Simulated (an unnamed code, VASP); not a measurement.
## Two plane-wave programs on Pd3I

File INCAR:

```
  ALGO = Normal
  EDIFF = 1E-7
  ENCUT = 520
  GGA = PE
  ISIF = 2
  ISMEAR = -1
  LASPH = True
  LCHARG = False
  LREAL = False
  LWAVE = False
  NBANDS = 26
  NELM = 80
  PREC = Accurate
  SIGMA = 0.05
```

Contents of KPOINTS:

```
k-points
0
Gamma
  9 9 9
```

Contents of POSCAR:

```
Pd3I
1.0
   -2.1469490000      2.1469490000      3.8759100000
    2.1469490000     -2.1469490000      3.8759100000
    2.1469490000      2.1469490000     -3.8759100000
I Pd
1 3
Direct
    0.0000000000      0.0000000000      0.0000000000
    0.5000000000      0.5000000000      0.0000000000
    0.2500000000      0.7500000000      0.5000000000
    0.7500000000      0.2500000000      0.5000000000
```

The input input.yaml:

```yaml
crystal:
  lattice:
    - [-2.146949, 2.146949, 3.87591]
    - [2.146949, -2.146949, 3.87591]
    - [2.146949, 2.146949, -3.87591]
  atoms:
    - { symbol: I, position: [0.0, 0.0, 0.0] }
    - { symbol: Pd, position: [0.5, 0.5, 0.0] }
    - { symbol: Pd, position: [0.25, 0.75, 0.5] }
    - { symbol: Pd, position: [0.75, 0.25, 0.5] }
hamiltonian:
  xc: pbe
  pseudopotentials: { kind: paw }
kpoints:
  mp_grid: { grid: [9, 9, 9] }
scf:
  occupations: { method: fermi_dirac, width: 0.05 }
output:
  forces: true
  stress: true
  eigenvalues: true
```

Alike in both runs: task single point; functional PBE; k mesh 9 × 9 × 9; occupations fermi-dirac, width 0.05 eV; no spin polarisation.

```csv
,VASP,unnamed code
version,VASP 6.6.1,unnamed code
potentials or method,"VASP PAW PBE potentials, release 64 (I, Pd)",unnamed-code PAW
plane-wave cutoff (eV),520,420
valence electrons in the cell,37,71
```

VASP gave:

```
gap on the k mesh at the Fermi level (eV)                     : none
pressure (GPa)                                                : -0.5
traceless stress, the component that is largest in VASP (GPa) : -0.17
```

Problem. Which values does the unnamed code return?

Solution. gap on the k mesh at the Fermi level (eV): none; pressure (GPa): -0.3; traceless stress, the component that is largest in VASP (GPa): -0.16.

A gap of «none» marks a metal or a gap that the smearing closes. VASP's potentials hold 37 valence electrons a cell and the unnamed code's 71, so a difference there can come from the potentials and not from the codes.

Spin-orbit coupling is off throughout.

Run times:

- unnamed code: 5.7 s of wall time on 2 threads of an Arm Neoverse V2, started by `dft run input.yaml --threads 2 --pin off --max-ram 5120MiB --backend cpu --events-out ev --progress --plain --runs-dir out`.

Each time is that of a single run on a shared host, so it is rough. A run may also have computed things that aren't shown. The unnamed code was a development build.
